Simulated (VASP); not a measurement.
A run of VASP 6.6.1 is set up as follows.

Contents of INCAR:

```
SYSTEM = Al3Ni5
ALGO = Fast
EDIFF = 1E-6
ENCUT = 520
GGA = PS
ISIF = 2
ISMEAR = 0
LASPH = .True.
LCHARG = .False.
LREAL = .False.
LWAVE = .False.
NBANDS = 40
NELM = 60
PREC = Accurate
SIGMA = 0.15
```

Contents of KPOINTS:

```
k-points
0
Gamma
  8 8 10
  0 0 0
```

File POSCAR:

```
Al3Ni5
1.0
    3.2933322733     -3.6919375996      0.0000000000
    3.2933322733      3.6919375996      0.0000000000
    0.0000000000      0.0000000000      3.7203545688
Al Ni
3 5
Direct
    0.4791904069      0.5208095931      0.0000000000
    0.7808152755      0.2191847245      0.5000000000
    0.2214375179      0.7785624821      0.5000000000
    0.0208613120     -0.0208613120      0.0000000000
   -0.0328791386      0.4724443092      0.0000000000
    0.5275556908      0.0328791386      0.0000000000
    0.2727336841      0.2797409299      0.5000000000
    0.7202590701      0.7272663159      0.5000000000
```

Potentials or basis: VASP PAW PBE potentials, release 64 (Al, Ni).

Run with:

```sh
$ cat potpaw_PBE.64/Al/POTCAR potpaw_PBE.64/Ni/POTCAR > POTCAR
$ mpirun -np 1 vasp_std > vasp.out
```

**Question.** What does it give for the pressure?

**Answer.** 0.9 GPa.

**Question.** Estimate the band gap on the k mesh.

**Answer.** Zero (an odd number of electrons rules out a gap without spin polarisation).

Stress tensor (GPa, compression positive):
```
-0.73  0.00  0.00
 0.00  0.05  0.00
 0.00  0.00  3.34
```

Caveat: the cell differs from its parent crystal (atoms displaced along a vibrational mode); the PAW data sets were made with another functional, which shifts forces and pressure a little. Spin polarisation is off, so any magnetic state and its effect on volume and gap are missing.

Run time: the PBEsol single point behind this (8 atoms in its input) took 10 min of wall time on one MPI rank of Intel Xeon 8259CL. The host was shared with other jobs, which can slow a run.
